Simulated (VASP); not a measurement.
Set up this calculation in VASP 6.6.1, as the native input.

```yaml
Task: relaxation of shape and atoms at fixed volume
Functional: PBE
Dispersion: D3(BJ)
Potentials_or_basis: VASP PAW PBE potentials, release 64 (C)
Cutoff: 600 eV
k_mesh: 18 × 18 × 18
Occupations: gaussian, width 0.01 eV
Spin: no spin polarisation
Dipole_correction: no
Further_INCAR_settings: ALGO = Normal; EDIFF = 1e-07; IBRION = 2; EDIFFG = -0.01; NSW = 50; ISIF = 4
```

The structure of C lies in POSCAR:

```
C
1.0
    1.2165665697      0.7023850365      6.4744039285
   -1.2165665697      0.7023850365      6.4744039285
    0.0000000000     -1.4047700730      6.4744039285
C
4
Direct
    0.9188444873      0.9188444873      0.9188444873
    0.2521423458      0.2521423458      0.2521423458
    0.7478576542      0.7478576542      0.7478576542
    0.0811555127      0.0811555127      0.0811555127
```

These files were run (other wordings do the same):

INCAR

```
PREC     = Accurate       # precision mode
ENCUT    = 600            # plane-wave cutoff, eV
EDIFF    = 1E-7           # SCF threshold, eV
ISMEAR   = 0              # smearing method
SIGMA    = 0.01           # smearing width, eV
LREAL    = False          # projectors in reciprocal space
LASPH    = True           # aspherical terms in the spheres
NELM     = 80             # most SCF steps
ALGO     = Normal         # electronic algorithm
ISIF     = 4              # what is computed and relaxed
LWAVE    = False          # write WAVECAR
LCHARG   = False          # write CHGCAR
GGA      = PE             # functional
IVDW     = 12             # dispersion correction
IBRION   = 2              # ionic algorithm
NSW      = 50             # ionic steps
EDIFFG   = -0.01          # ionic threshold
```

KPOINTS

```
regular mesh
0
Gamma
  18 18 18
```

Potentials or basis: VASP PAW PBE potentials, release 64 (C).

Run with:

```bash
$ cat potpaw_PBE.64/C/POTCAR > POTCAR
$ mpirun -np 1 vasp_std > vasp.out
```

It gave:

| Property | Result |
| --- | --- |
| Energy gained by relaxing | 7.8 meV/atom |
| Ionic steps | 3 |
| Pressure after relaxing | 4.5 GPa |
| Largest force after relaxing | 0.006 eV/Å |
| Dispersion energy per atom | -0.167 eV |

It took 27 min on 1 thread of Intel(R) Xeon(R) 6975P-C (Granite Rapids), with other jobs on the host, peak memory 0.55 GiB.
